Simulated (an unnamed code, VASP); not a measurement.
One calculation of Sn, two programs

```xyz
2
Lattice="0.0000 3.2841 3.2841 3.2841 0.0000 3.2841 3.2841 3.2841 0.0000" Properties=species:S:1:pos:R:3 pbc="T T T"
Sn    3.2841    3.2841    3.2841
Sn    4.9261    4.9261    4.9261
```

Alike in both runs: task single point; functional r2SCAN; k mesh 8 × 8 × 8; no spin polarisation.

|  | VASP | unnamed code |
| --- | --- | --- |
| version | VASP 6.6.1 | unnamed code |
| potentials or method | VASP PAW PBE potentials, release 64 (Sn_d) | plane waves (500 eV) with PAW, scalar-relativistic |
| plane-wave cutoff (eV) | 520 | 500 |
| occupations | methfessel-paxton of order 1, width 0.6 eV | cold, width 0.6 eV |
| valence electrons in the cell | 28 | 28 |

The unnamed code gave:

```
pressure (GPa) : -0.1
```

Which values does VASP return?

Pressure (GPa): 0.0.

VASP's potentials were made for PBE, not for r2SCAN.

Time and hardware:

|  | VASP | unnamed code |
| --- | --- | --- |
| wall time | not given | 3.1 s |
| run on | 1 core | 2 threads |
| processor | Intel Xeon Platinum 8259CL (Skylake/Cascade Lake) | Arm Neoverse V1 |
| launch command | `mpirun -np 1 vasp_std > vasp.out` | `dft run input.yaml --threads 2 --pin off --max-ram 5120MiB --backend cpu --events-out ev --progress --plain --runs-dir out` |

Each time is that of a single run on a host shared with other jobs, which can slow it. A run may also have computed things that aren't shown. The unnamed code was a development build. These times show the scale of the cost.
